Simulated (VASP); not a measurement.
# Cs (Fd-3m) in VASP: a series of runs

The runs below take Cs through relaxation of cell and atoms, with PBEsol.

All numbers are computed with VASP 6.6.1; they aren't measurements. Logs are shortened: lines on timing, memory, paths and dates and some standing lists are left out, and cuts for length are marked.

## 1. The cell of the first run

It takes space group Fd-3m (No. 227, cubic). The conventional cell has a = 10.510 Å, b = 10.510 Å, c = 10.510 Å, α = 90.00°, β = 90.00°, γ = 90.00°.

This isn't the form of Cs at room conditions, which is bcc.

## 2. Relaxation of cell and atoms, PBEsol, target pressure 5 GPa, at which the enthalpy is minimised

Input file INCAR:

```
ALGO = Normal
EDIFF = 1E-7
EDIFFG = -0.02
ENCUT = 600
GGA = PS
IBRION = 2
ISIF = 3
ISMEAR = -1
LASPH = T
LCHARG = F
LREAL = F
LWAVE = F
NELM = 60
NSW = 80
PREC = Accurate
PSTRESS = 50.0
SIGMA = 0.05
```

Input file KPOINTS:

```
k-points
0
Gamma
  4 4 4
```

Input file POSCAR:

```
Cs
1.0
    0.0000000000      5.2550000000      5.2550000000
    5.2550000000      0.0000000000      5.2550000000
    5.2550000000      5.2550000000      0.0000000000
Cs
2
Direct
    0.0000000000      0.0000000000      0.0000000000
    0.2500000000      0.2500000000      0.2500000000
```

Potentials or basis: VASP PAW PBE potentials, release 64 (Cs_sv).

On the command line:

```bash
cat potpaw_PBE.64/Cs_sv/POTCAR > POTCAR
mpirun -np 1 vasp_std > vasp.out
```

OUTCAR:

```text
EDIFF = 1E-7
   EDIFFG = -0.02
   ENCUT = 600
   GGA = PS
   IBRION = 2
   ISIF = 3
   ISMEAR = -1
   LASPH = T
   LREAL = F
   NELM = 60
   NSW = 80
   PREC = Accurate
   PSTRESS = 50.0

 ion  position               nearest neighbor table
   1  0.000  0.000  0.000-
   2  0.250  0.250  0.250-

  LATTYP: Found a face centered cubic cell.
 ALAT       =    10.5100000000

  Lattice vectors:

 A1 = (   0.0000000000,   5.2550000000,   5.2550000000)
 A2 = (   5.2550000000,   0.0000000000,   5.2550000000)
 A3 = (   5.2550000000,   5.2550000000,   0.0000000000)

Analysis of symmetry for initial positions (statically):
=====================================================================
 Subroutine PRICEL returns:
 Original cell was already a primitive cell.

 Routine SETGRP: Setting up the symmetry group for a
 face centered cubic supercell.

 Subroutine GETGRP returns: Found 48 space group operations
 (whereof 24 operations were pure point group operations)
 out of a pool of 48 trial point group operations.

The static configuration has the point symmetry T_d .
 The point group associated with its full space group is O_h .

Analysis of symmetry for dynamics (positions and initial velocities):
=====================================================================
 Subroutine PRICEL returns:
 Original cell was already a primitive cell.

 Routine SETGRP: Setting up the symmetry group for a
 face centered cubic supercell.

 Subroutine GETGRP returns: Found 48 space group operations
 (whereof 24 operations were pure point group operations)
 out of a pool of 48 trial point group operations.

The dynamic configuration has the point symmetry T_d .
 The point group associated with its full space group is O_h .

 Subroutine INISYM returns: Found 48 space group operations
 (whereof 24 operations are pure point group operations),
 and found     1 'primitive' translations

----------------------------------------------------------------------------------------

                                     Primitive cell

  volume of cell :     290.2339

  direct lattice vectors                    reciprocal lattice vectors
     0.000000000  5.255000000  5.255000000    -0.095147479  0.095147479  0.095147479
     5.255000000  0.000000000  5.255000000     0.095147479 -0.095147479  0.095147479
     5.255000000  5.255000000  0.000000000     0.095147479  0.095147479 -0.095147479

  length of vectors
     7.431692270  7.431692270  7.431692270     0.164800267  0.164800267  0.164800267
[... 65 lines left out ...]
   LREAL  =      F    real-space projection
   EDIFFG = -.2E-01   stopping-criterion for IOM
   NSW    =     80    number of steps for IOM
   IBRION =      2    ionic relax: 0-MD 1-quasi-New 2-CG
   NFREE  =      1    steps in history (QN), initial steepest desc. (CG)
   ISIF   =      3    stress and relaxation
   ISYM   =      2    0-nonsym 1-usesym 2-fastsym
   POTIM  = 0.5000    time-step for ionic-motion
   TEBEG  =    0.0;   TEEND  =   0.0 temperature during run
   PSTRESS=   50.0 pullay stress
   NELECT =      18.0000    total number of electrons
   NUPDOWN=      -1.0000    fix difference up-down
   EMIN   =  10.00;   EMAX   =-10.00  energy-range for DOS
   EFERMI =   0.00;   METHOD = LEGACY
   ISMEAR =    -1;   SIGMA  =   0.05  broadening in eV -4-tet -1-fermi 0-gaus
   EFERMI_NEDOS =   21; number of points for ismear=-14 and -15
   IALGO  =     38    algorithm
   IMIX   =      4    mixing-type and parameters
     AMIX     =   0.40;   BMIX     =  1.00
     AMIX_MAG =   1.60;   BMIX_MAG =  1.00
  volume/ion in A,a.u.               =     145.12       979.30
  Fermi-wavevector in a.u.,A,eV,Ry     =   0.648012  1.224565  5.713350  0.419919
  Thomas-Fermi vector in A             =   1.716506
   LORBIT       =      0    0 simple, 1 ext, 2 COOP (PROOUT), +10 PAW based schemes
   GGA     = PS    functional components
   LHFCALC =     F    Hartree Fock is set to
   AEXX    =    0.0000 exact exchange contribution
   IVDW    =     0    specifies the selected vdW correction
   LEPSILON=     F    determine dielectric tensor
   LRPA    =     F    only Hartree local field effects (RPA)
 conjugate gradient relaxation of ions
 non-spin polarized calculation
  energy-cutoff  :      600.00
  volume of cell :      290.23
 maximum number of plane-waves:      9721
   NGX = 29   NGY = 29   NGZ = 29

--------------------------------------- Ionic step        1  -------------------------------------------

 number of electron      17.9999999 magnetization

 Free energy of the ion-electron system (eV)
  ---------------------------------------------------
  ext. energy  EPLUGINS =         0.00000000
  ---------------------------------------------------
  free energy    TOTEN  =        -1.31731838 eV

  energy without entropy =       -1.29852401  energy(sigma->0) =       -1.30792120

------------------------ aborting loop because EDIFF is reached ----------------------------------------

  FORCE on cell =-STRESS in cart. coord.  units (eV):
  Direction    XX          YY          ZZ          XY          YZ          ZX
  --------------------------------------------------------------------------------------
  -------------------------------------------------------------------------------------
  Total        0.2227320      0.2227320      0.2227320     -0.0000000      0.0000000      0.0000000
  in kB        1.2295468      1.2295468      1.2295468     -0.0000000      0.0000000      0.0000000
  external PRESSURE =     -48.7704532 kB  Pullay stress =      50.0000000 kB
[... 97 lines left out ...]
  energy  without entropy=       -0.0118239040  energy(sigma->0) =       -0.02954736

  enthalpy is  TOTEN    =         3.2639249796 eV   P V=        3.3111957980

[... ionic steps 4 to 13 ...]

--------------------------------------- Ionic step       14  -------------------------------------------

 number of electron      18.0000000 magnetization

------------------------ aborting loop because EDIFF is reached ----------------------------------------
[... 71 lines left out ...]
--------------------------------------- Ionic step       16  -------------------------------------------

 number of electron      18.0000000 magnetization

 Free energy of the ion-electron system (eV)
  ---------------------------------------------------
  ext. energy  EPLUGINS =         0.00000000
  ---------------------------------------------------
  free energy    TOTEN  =        -0.12543360 eV

  energy without entropy =       -0.09042130  energy(sigma->0) =       -0.10792745

 E-fermi :   2.4900     XC(G=0):  -7.7865

 val. band max:        2.4044939219   @ k =   0.5000   0.5000   0.0000
 cond. band min:       2.5896094708   @ k =   0.2500   0.2500   0.0000
 fundamental gap:      0.1851155489
 Fermi energy:         2.4900186755

 k-point     1 :       0.0000    0.0000    0.0000
  band No.  band energies     occupation
      1     -21.9338      2.00000
      2     -20.7277      2.00000
      3      -9.0588      2.00000
      4      -9.0588      2.00000
      5      -9.0588      2.00000
      6      -7.4658      2.00000
      7      -7.4658      2.00000
      8      -7.4658      2.00000
      9       1.0023      2.00000
     10       3.7271      0.00000
     11       3.7271      0.00000
     12       5.0972      0.00000
     13       5.0972      0.00000
[... 143 lines left out ...]
  energy  without entropy=       -0.0904213024  energy(sigma->0) =       -0.10792745

  enthalpy is  TOTEN    =         3.2604527158 eV   P V=        3.3858863130

 reached required accuracy - stopping structural energy minimisation
```

CONTCAR:

```text
Cs
   1.00000000000000
    -0.0000000000000000    3.7855383602437387    3.7855383602437387
     3.7855383602437387    0.0000000000000000    3.7855383602437387
     3.7855383602437387    3.7855383602437387   -0.0000000000000000
  Cs
     2
Direct
     0.0000000000000000    0.0000000000000000    1.0000000000000000
     0.2500000000000000    0.2500000000000000    0.2500000000000000

  0.00000000E+00  0.00000000E+00  0.00000000E+00
  0.00000000E+00  0.00000000E+00  0.00000000E+00
```

Run time: 7 min. Hardware: 1 thread of Intel Xeon 6975P-C (Granite Rapids), shared host; peak memory 0.52 GiB.

Results:

```yaml
Free_energy: -0.1254 eV
Relaxed_volume: 54.25 Å³/atom
Relaxed_cell: a = 5.354 Å, b = 5.354 Å, c = 5.354 Å, α = 60.00°, β = 60.00°, γ = 60.00°
Space_group_after_relaxing_to_0.1_Å: Fd-3m (No. 227)
Energy_change_on_relaxing_the_run_minimises_the_enthalpy: +595.9 meV/atom
Ionic_steps: 16
Pressure_after_relaxing: 5.0 GPa
Band_gap_on_the_k_mesh: zero (bands 9 and 10 overlap by 0.49 eV)
```

Step by step:
```
step  energy change (eV)  largest force (eV/Å)  pressure (GPa)  volume (Å³)
   1              0.0000                0.0000            0.12       290.23
   2              0.6135                0.0000            1.59       141.42
   3              1.2700                0.0000            5.50       106.10
   4              1.1676                0.0000            4.80       109.29
   5              1.1681                0.0000            4.80       109.27
   6              1.1697                0.0000            4.81       109.22
   7              1.1697                0.0000            4.81       109.22
   8              1.1698                0.0000            4.81       109.22
   9              1.1699                0.0000            4.81       109.22
  10              1.1700                0.0000            4.82       109.21
  11              1.1704                0.0000            4.82       109.20
  12              1.1711                0.0000            4.82       109.18
  13              1.1724                0.0000            4.83       109.13
  14              1.1752                0.0000            4.85       109.04
  15              1.1807                0.0000            4.89       108.86
  16              1.1919                0.0000            4.97       108.50
```

Final structure:
```
Cs
1.0
     0.00000    3.78554    3.78554
     3.78554    0.00000    3.78554
     3.78554    3.78554    0.00000
Cs
2
Direct
  0.00000 0.00000 0.00000
  0.25000 0.25000 0.25000
```

Caveat: the cell is relaxed towards a set pressure, so the run minimises the enthalpy, not the energy; the volume moved by over 15 % at a fixed basis, so the end points are rough; the PAW data sets were made with another functional, which shifts forces and pressure a little; spin-orbit coupling is left out, which moves the levels of the heavy elements.

## 3. Relaxation of cell and atoms, PBEsol, target pressure 10 GPa, at which the enthalpy is minimised

Input file INCAR:

```
PREC     = Accurate       # precision mode
ENCUT    = 600            # plane-wave cutoff, eV
EDIFF    = 1E-6           # SCF threshold, eV
ISMEAR   = -1             # smearing method
SIGMA    = 0.05           # smearing width, eV
LREAL    = F              # projectors in reciprocal space
LASPH    = T              # aspherical terms in the spheres
NELM     = 60             # most SCF steps
ALGO     = Normal         # electronic algorithm
ISIF     = 3              # what is computed and relaxed
LWAVE    = F              # write WAVECAR
LCHARG   = F              # write CHGCAR
GGA      = PS             # functional
IBRION   = 2              # ionic algorithm
NSW      = 80             # ionic steps
EDIFFG   = -0.02          # ionic threshold
PSTRESS  = 100.0
```

Input file KPOINTS:

```
Automatic mesh
0
Gamma
  4 4 4
```

POSCAR is that of step 2.

Potentials or basis: VASP PAW PBE potentials, release 64 (Cs_sv).

On the command line:

```bash
cat potpaw_PBE.64/Cs_sv/POTCAR > POTCAR
mpirun -np 1 vasp_std > vasp.out
```

Run time: 5.5 min. Hardware: 1 thread of Intel Xeon 6975P-C (Granite Rapids), shared host; peak memory 0.54 GiB.

Results (log left out):

- Free energy: 0.6024 eV
- Relaxed volume: 46.15 Å³/atom
- Relaxed cell: a = 5.073 Å, b = 5.073 Å, c = 5.073 Å, α = 60.00°, β = 60.00°, γ = 60.00°
- Space group after relaxing (to 0.1 Å): Fd-3m (No. 227)
- Energy change on relaxing (the run minimises the enthalpy): +959.9 meV/atom
- Ionic steps: 16
- Pressure after relaxing: 10.0 GPa
- Band gap on the k mesh: zero (bands 9 and 10 overlap by 0.67 eV)

The path:
| step | energy change (eV) | largest force (eV/Å) | pressure (GPa) | volume (Å³) |
| --- | --- | --- | --- | --- |
| 1 | 0.0000 | 0.0000 | 0.12 | 290.23 |
| 2 | 9.6019 | 0.0000 | 78.58 | 53.32 |
| 3 | 1.2349 | 0.0000 | 5.26 | 107.15 |
| 4 | 1.5459 | 0.0000 | 7.42 | 99.21 |
| 5 | 1.9342 | 0.0000 | 10.10 | 92.07 |
| 6 | 1.7789 | 0.0000 | 9.05 | 94.67 |
| 7 | 1.7854 | 0.0000 | 9.09 | 94.56 |
| 8 | 1.8050 | 0.0000 | 9.38 | 94.21 |
| 9 | 1.8055 | 0.0000 | 9.21 | 94.20 |
| 10 | 1.8070 | 0.0000 | 9.24 | 94.18 |
| 11 | 1.8101 | 0.0000 | 9.26 | 94.12 |
| 12 | 1.8163 | 0.0000 | 9.30 | 94.02 |
| 13 | 1.8287 | 0.0000 | 9.38 | 93.81 |
| 14 | 1.8539 | 0.0000 | 9.56 | 93.38 |
| 15 | 1.9053 | 0.0000 | 9.90 | 92.53 |
| 16 | 1.9197 | 0.0000 | 9.99 | 92.30 |

Final structure:
```
Cs
1.0
     0.00000    3.58696    3.58696
     3.58696    0.00000    3.58696
     3.58696    3.58696    0.00000
Cs
2
Direct
  0.00000 0.00000 0.00000
  0.25000 0.25000 0.25000
```

Levels at points of the mesh, in eV from the Fermi level:
```
           k point  band 5  band 6  band 7  band 8  band 9  band 10  band 11  band 12  band 13
(0.00, 0.00, 0.00)  -11.63   -9.59   -9.59   -9.59   -1.31     1.28     1.28     2.98     2.98
(0.50, 0.00, 0.00)  -11.80   -9.11   -9.11   -9.07    0.50     1.03     1.35     1.35     2.60
(0.50, 0.50, 0.00)  -10.56  -10.56   -8.54   -8.54   -0.08    -0.08     2.60     2.60     3.90
```

Caveat: the cell is relaxed towards a set pressure, so the run minimises the enthalpy, not the energy; the volume moved by over 15 % at a fixed basis, so the end points are rough; the PAW data sets were made with another functional, which shifts forces and pressure a little; spin-orbit coupling is left out, which moves the levels of the heavy elements.

The gap in the log of VASP goes by the Fermi energy; the results here count the filled bands.